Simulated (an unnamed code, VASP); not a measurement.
# BN in VASP and in the unnamed code

INCAR

```
PREC     = Accurate       # precision mode
ENCUT    = 520            # plane-wave cutoff, eV
EDIFF    = 1E-6           # SCF threshold, eV
ISMEAR   = -1             # smearing method
SIGMA    = 0.02           # smearing width, eV
LREAL    = False          # projectors in reciprocal space
LASPH    = True           # aspherical terms in the spheres
NELM     = 60             # most SCF steps
ALGO     = Normal         # electronic algorithm
ISIF     = 2              # what is computed and relaxed
LWAVE    = False          # write WAVECAR
LCHARG   = False          # write CHGCAR
LDIPOL   = True         
IDIPOL   = 3            
DIPOL    = 0.5 0.5 0.500
GGA      = PE             # functional
IBRION   = 2              # ionic algorithm
NSW      = 32             # ionic steps
EDIFFG   = -0.01          # ionic threshold
```

Contents of KPOINTS:

```
Automatic mesh
0
Gamma
  12 8 1
```

File POSCAR:

```
BN
1.0
    2.5630581740      0.0000000000      0.0000000000
    0.0000000000      3.6247116308      0.0000000000
    0.0000000000      0.0000000000     17.2815000000
B N
2 2
Direct
    0.0000000000      0.8350387901      0.4874673449
    0.5000000000      0.3350376204      0.5125327274
    0.5000000000      0.6649625859      0.4693926420
    0.0000000000      0.1649610037      0.5306072857
```

Input for the unnamed code:

```yaml
crystal:
  lattice:
    - [2.563058174, 0.0, 0.0]
    - [0.0, 3.6247116308, 0.0]
    - [0.0, 0.0, 17.2815]
  atoms:
    - { symbol: B, position: [0.0, 0.8350387901, 0.4874673449] }
    - { symbol: "N", position: [0.5, 0.6649625859, 0.469392642] }
    - { symbol: B, position: [0.5, 0.3350376204, 0.5125327274] }
    - { symbol: "N", position: [0.0, 0.1649610037, 0.5306072857] }
kpoints:
  mp_grid: { grid: [12, 8, 1] }
scf:
  occupations: { method: fermi_dirac, width: 0.02 }
hamiltonian:
  xc: pbe
  pseudopotentials: { kind: all_electron, lapw: { basis_error: 0.001 } }
output:
  forces: true
  stress: true
  eigenvalues: true
relax:
  f_tol: 0.01
  max_steps: 12
efield:
  axis: 3
  amplitude: 0
  dipole_correction: true
```

Alike in both runs: task relaxation of the atoms; functional PBE; k mesh 12 × 8 × 1; occupations fermi-dirac, width 0.02 eV; no spin polarisation.

```csv
,VASP,unnamed code
version,VASP 6.6.1,unnamed code
potentials or method,"VASP PAW PBE potentials, release 64 (B, N), cutoff 520 eV","all-electron LAPW, scalar-relativistic"
```

The unnamed code gave:

| Item | Value |
| --- | --- |
| gap on the k mesh at the Fermi level, each at its own relaxed structure (eV) | 4.42 |

Question: What did VASP give for the same quantities?

Answer: gap on the k mesh at the Fermi level, each at its own relaxed structure (eV): 4.41.

The unnamed code ran all-electron here, and VASP with PAW potentials.

How long it took:

- unnamed code: 85 s of wall time on 1 thread of an Intel Xeon 6975P-C (Granite Rapids), started by `dft run input.yaml --threads 1 --pin off --max-ram 3584MiB --backend cpu --events-out ev --progress --plain --runs-dir out`.

Each run was timed once on a shared host, so it is rough. The unnamed code's time covers its whole relaxation, of 2 steps. The unnamed code was a development build.
